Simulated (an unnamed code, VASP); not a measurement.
# Two plane-wave programs on CoO

```xyz
2
Lattice="0.0213 2.1422 2.1422 2.1422 0.0213 2.1422 2.1422 2.1422 0.0213" Properties=species:S:1:pos:R:3 pbc="T T T"
Co    0.0000    0.0000    0.0000
O     2.1528    2.1528    2.1528
```

Change from the starting cell: equal xy, yz and zx shear strains of +1 %, PAW files.

Alike in both runs: task electric field gradients; functional PBE; k mesh 15 × 15 × 15; occupations fermi-dirac, width 0.05 eV; collinear spin.

|  | VASP | unnamed code |
| --- | --- | --- |
| version | VASP 6.6.1 | unnamed code |
| potentials or method | VASP PAW PBE potentials, release 64 (Co, O) | PAW with the unnamed code's default frozen-core files, scalar-relativistic |
| plane-wave cutoff (eV) | 520 | 420 |
| valence electrons in the cell | 15 | 23 |

```csv
,VASP,unnamed code,unnamed code less VASP
pressure (GPa),-2.3,-1.8,+0.56
"traceless stress, the component that is largest in VASP (GPa)",0.26,0.29,+0.027
net moment per atom (μB),1.46,1.47,+0.015
size of the moment on the site where the two differ most (μB),2.56,2.50,-0.061
size of Vzz on the site where it differs most (V/Å²),6.4,5.5,-0.84
```

Site moments also hang on the region over which each program counts them. The functional is the same, so the differences come from potentials, cutoffs and numerics. VASP's potentials hold 15 valence electrons a cell and the unnamed code's 23, so a difference there can come from the potentials and not from the codes.

Run times:

|  | VASP | unnamed code |
| --- | --- | --- |
| wall time | not given | 22 s |
| run on | 1 core | 1 thread |
| processor | virtual AMD Turin | not recorded |
| launch command | `mpirun -np 1 vasp_std > vasp.out` | `dft run input.yaml --threads 1 --pin off --max-ram 3072MiB --backend cpu --events-out ev --progress --plain --runs-dir out` |

Each time is that of a single run on a shared host, so it is rough. A time includes anything else that the run computed. The unnamed code was a development build. These times show the scale of the cost.
